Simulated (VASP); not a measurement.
Input of a VASP 6.6.1 run:

The input INCAR:

```
PREC = Accurate
ENCUT = 500
EDIFF = 1E-6
ISMEAR = 0
SIGMA = 0.01
LREAL = F
LASPH = T
NELM = 120
ALGO = Normal
ISIF = 2
LWAVE = F
LCHARG = T
GGA = PE
LELF = T
LVHAR = T
NBANDS = 11
GGA_COMPAT = F
```

The input KPOINTS:

```
regular mesh
0
Gamma
  4 4 4
```

Contents of POSCAR:

```
AlP
1.0
    0.0000000000      2.7392607946      2.7392607946
    2.7392607946      0.0000000000      2.7392607946
    2.7392607946      2.7392607946      0.0000000000
Al P
1 1
Direct
    0.0000000000      0.0000000000      0.0000000000
    0.2500000000      0.2500000000      0.2500000000
```

Potentials or basis: VASP PAW PBE potentials, release 64 (Al, P).

Launch:

```sh
$ cat potpaw_PBE.64/Al/POTCAR potpaw_PBE.64/P/POTCAR > POTCAR
$ mpirun -np 1 vasp_std > vasp.out
```

Question: Predict the pressure.

Answer: 1.7 GPa.

Question: Predict the band gap on the k mesh.

Answer: 1.58 eV, indirect (least direct gap 3.21 eV).

Caveat: the k points lie up to 0.50 Å⁻¹ apart. A k mesh can miss the band edges.

Run time: the PBE single point behind this (2 atoms in its input) took 8.7 s of wall time on one MPI rank of AMD EPYC 7R13. The host was shared, so the time is rough.
